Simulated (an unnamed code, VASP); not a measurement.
One calculation of AlSi10O24, two programs

```xyz
35
Lattice="-2.4814 4.2979 5.4360 4.9628 0.0000 5.4360 4.9628 8.5958 0.0000" Properties=species:S:1:pos:R:3 pbc="T T T"
Al    7.3514    8.8566    3.8215
Si    3.7209    1.8831    7.2154
Si    1.2814    2.1922   -0.0406
Si    5.1107    4.4407    3.4345
Si    6.1923    6.1551    7.2824
Si    3.7104    6.3992    0.0581
Si   -0.3573    4.1029    3.6049
Si    1.4053    6.4848    7.1303
Si    3.7771    6.3928    5.3555
Si    2.3016    8.4449    3.6327
Si    3.7634   11.0884    7.3654
O     6.8279    9.8352    5.4329
O     0.2621    1.8638    1.2010
O     0.8585    5.6192    8.3397
O     0.6441    3.2702    4.6260
O     0.2680    6.7711    5.9935
O     3.5475    3.1296    8.2308
O     3.9537    5.3367    4.1380
O     2.6721    5.8469    1.1897
O     3.7815    9.7146    8.2468
O     3.3225    7.8220    4.7274
O     2.6642   10.9853    6.1970
O     6.3037    7.3022    8.4314
O     3.7298    5.2056    9.8355
O     2.6737    5.7709    6.3750
O     0.6363    4.7875    2.5060
O     5.7715    3.5004    4.5772
O     5.1786    6.6802    6.1251
O     4.4361    3.6266    2.2211
O     6.3579    9.5596    9.7830
O     5.2788   11.3121    6.6824
O     3.1906    9.1100    2.4198
O     8.1777    7.7507    4.8170
O     2.8956    2.0737    5.6809
O     6.0930    8.0915    2.8833
```

Alike in both runs: functional PBE; k mesh 2 × 2 × 1; occupations gaussian, width 0.02 eV; collinear spin.

The unnamed code relaxed the structure, and its values are those at the end. VASP's run is a single point on that final structure, the one shown.

|  | VASP | unnamed code |
| --- | --- | --- |
| version | VASP 6.6.1 | unnamed code |
| potentials or method | VASP PAW PBE potentials, release 64 (Al, Si, O), cutoff 520 eV | scalar-relativistic, plane waves, PAW |
| valence electrons in the cell | 187 | 187 |

```csv
,VASP,unnamed code,unnamed code less VASP
rms of the force components (eV/Å),0.068,0.004,-0.0643
net moment per atom (μB),0.03,0.09,+0.057
size of the moment on the site where the two differ most (μB),0.57,0.62,+0.049
```

Site moments also hang on the region over which each program counts them.

The k mesh is coarse, so the values compare programs but aren't converged.

How long it took:

|  | unnamed code | VASP |
| --- | --- | --- |
| wall time | 215 s | not given |
| run on | 4 threads | 1 core |
| processor | Arm Neoverse V2 | virtual AMD Turin |
| launch command | `dft run input.yaml --threads 4 --pin off --max-ram 10240MiB --backend cpu --events-out ev --progress --plain --runs-dir out` | `mpirun -np 1 vasp_std > vasp.out` |

Each time is that of a single run on a host shared with other jobs, which can slow it. The unnamed code's time covers its whole relaxation, of 26 steps. The unnamed code was a development build. These times show the scale of the cost.
